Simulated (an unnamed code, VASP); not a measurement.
# As: VASP beside the unnamed code

INCAR

```
SYSTEM = As
PREC = Accurate
ENCUT = 510
EDIFF = 1E-6
ISMEAR = -1
SIGMA = 0.05
LREAL = .FALSE.
LASPH = .TRUE.
NELM = 120
ALGO = Normal
ISIF = 2
LWAVE = .FALSE.
LCHARG = .TRUE.
GGA = PE
LELF = .TRUE.
LVHAR = .TRUE.
NBANDS = 38
GGA_COMPAT = .FALSE.
```

Contents of KPOINTS:

```
Automatic mesh
0
G
  8 8 6
  0 0 0
```

The input POSCAR:

```
As
1.0
    1.8003348143     -5.4256665635      0.0000000000
    1.8003348143      5.4256665635      0.0000000000
    0.0000000000      0.0000000000      4.4095871889
As
4
Direct
    0.3900000000      0.6100000000      0.5600000000
    0.8900000000      0.1100000000      0.9400000000
    0.6100000000      0.3900000000      0.4400000000
    0.1100000000      0.8900000000      0.0600000000
```

The input input.yaml:

```yaml
crystal:
  lattice:
    - [1.8003348143, -5.4256665635, 0.0]
    - [1.8003348143, 5.4256665635, 0.0]
    - [0.0, 0.0, 4.4095871889]
  atoms:
    - { symbol: As, position: [0.39, 0.61, 0.56] }
    - { symbol: As, position: [0.89, 0.11, 0.94] }
    - { symbol: As, position: [0.61, 0.39, 0.44] }
    - { symbol: As, position: [0.11, 0.89, 0.06] }
hamiltonian:
  xc: pbe
  pseudopotentials: { kind: paw }
kpoints:
  mp_grid: { grid: [8, 8, 6] }
scf:
  occupations: { method: fermi_dirac, width: 0.05 }
output:
  forces: true
  stress: true
  eigenvalues: true
```

Alike in both runs: task single point; functional PBE; k mesh 8 × 8 × 6; occupations fermi-dirac, width 0.05 eV; no spin polarisation.

|  | VASP | unnamed code |
| --- | --- | --- |
| version | VASP 6.6.1 | unnamed code |
| potentials or method | VASP PAW PBE potentials, release 64 (As_d) | unnamed-code PAW |
| plane-wave cutoff (eV) | 510 | 420 |
| valence electrons in the cell | 60 | 60 |

|  | VASP | unnamed code | unnamed code less VASP |
| --- | --- | --- | --- |
| gap on the k mesh at the Fermi level (eV) | none | none | - |
| pressure (GPa) | 6.4 | 6.3 | -0.11 |
| traceless stress, the component that is largest in VASP (GPa) | 1.20 | 1.22 | +0.018 |
| rms of the force components (eV/Å) | 0.254 | 0.247 | -0.0066 |

Atom by atom the forces differ by 0.007 eV/Å (rms over components). A gap of «none» marks a metal or a gap that the smearing closes.

Cost of the runs:

|  | VASP | unnamed code |
| --- | --- | --- |
| wall time | not given | 9.7 s |
| run on | 1 core | 2 threads |
| processor | Intel Xeon Platinum 8488C (Sapphire Rapids) | Intel Xeon at 2.7 GHz |
| launch command | `mpirun -np 1 vasp_std > vasp.out` | `dft run input.yaml --threads 2 --pin off --max-ram 5120MiB --backend cpu --events-out ev --progress --plain --runs-dir out` |

Each run was timed once on a host shared with other jobs, which can slow it. A run may also have computed things that aren't shown. The unnamed code was a development build. These times show the scale of the cost.
